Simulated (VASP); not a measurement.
Wanted: the native input for a VASP 6.6.1 run.

* Task: single point
* Functional: PBE
* Potentials or basis: VASP PAW PBE potentials, release 64 (Ti_sv, Si, Mo_sv)
* Cutoff: 520 eV
* k mesh: 6 × 6 × 4
* Occupations: gaussian, width 0.2 eV
* Spin: no spin polarisation
* Dipole correction: no
* Further INCAR settings: ALGO = Normal; EDIFF = 1e-07; NBANDS = 54

The structure of TiSi4Mo lies in POSCAR:

```
TiSi4Mo
1.0
   -0.0000801632      0.0007612581      4.5539486054
    2.2853560513     -4.0104612104     -0.0006289809
    6.8485001378      4.0061134577      0.0005763346
Ti Si Mo
2 8 2
Direct
    0.0000047657     -0.0000395214      0.0000168400
   -0.0000157809      0.5000234353      0.4999864976
   -0.0001246251      0.9964180483      0.3345219586
   -0.0001418658      0.4962815237      0.8345460359
    0.4999075287      0.7521700321      0.0826227024
    0.4997943707      0.2521109301      0.5826484902
    0.0001332338      0.5036023657      0.1654536053
    0.0001068465      0.0036108224      0.6654858812
    0.5001941991      0.7479268360      0.4173376950
    0.5001813449      0.2478725565      0.9173773566
    0.4999731635      0.2500407583      0.2500188892
    0.4999868186      0.7499822129      0.7499840478
```

The input as run:

INCAR

```
SYSTEM = TiSi4Mo
PREC     = Accurate       ! precision mode
ENCUT    = 520            ! plane-wave cutoff, eV
EDIFF    = 1E-7           ! SCF threshold, eV
ISMEAR   = 0              ! smearing method
SIGMA    = 0.2            ! smearing width, eV
LREAL    = .FALSE.        ! projectors in reciprocal space
LASPH    = .TRUE.         ! aspherical terms in the spheres
NELM     = 80             ! most SCF steps
ALGO     = Normal         ! electronic algorithm
ISIF     = 2              ! what is computed and relaxed
LWAVE    = .FALSE.        ! write WAVECAR
LCHARG   = .FALSE.        ! write CHGCAR
GGA      = PE             ! functional
NBANDS   = 54             ! bands
```

KPOINTS

```
Automatic mesh
0
G
  6 6 4
  0 0 0
```

Potentials or basis: VASP PAW PBE potentials, release 64 (Ti_sv, Si, Mo_sv).

Command:

```console
$ cat potpaw_PBE.64/Ti_sv/POTCAR potpaw_PBE.64/Si/POTCAR potpaw_PBE.64/Mo_sv/POTCAR > POTCAR
$ mpirun -np 1 vasp_std > vasp.out
```

Results of the run:

* Pressure: 0.0 GPa
* Largest force: 0.014 eV/Å
* Band gap on the k mesh: zero (bands 42 and 43 overlap by 1.00 eV)

Run time: 22 min on 1 thread of Intel Xeon 8481C (shared host), peak memory 0.64 GiB.
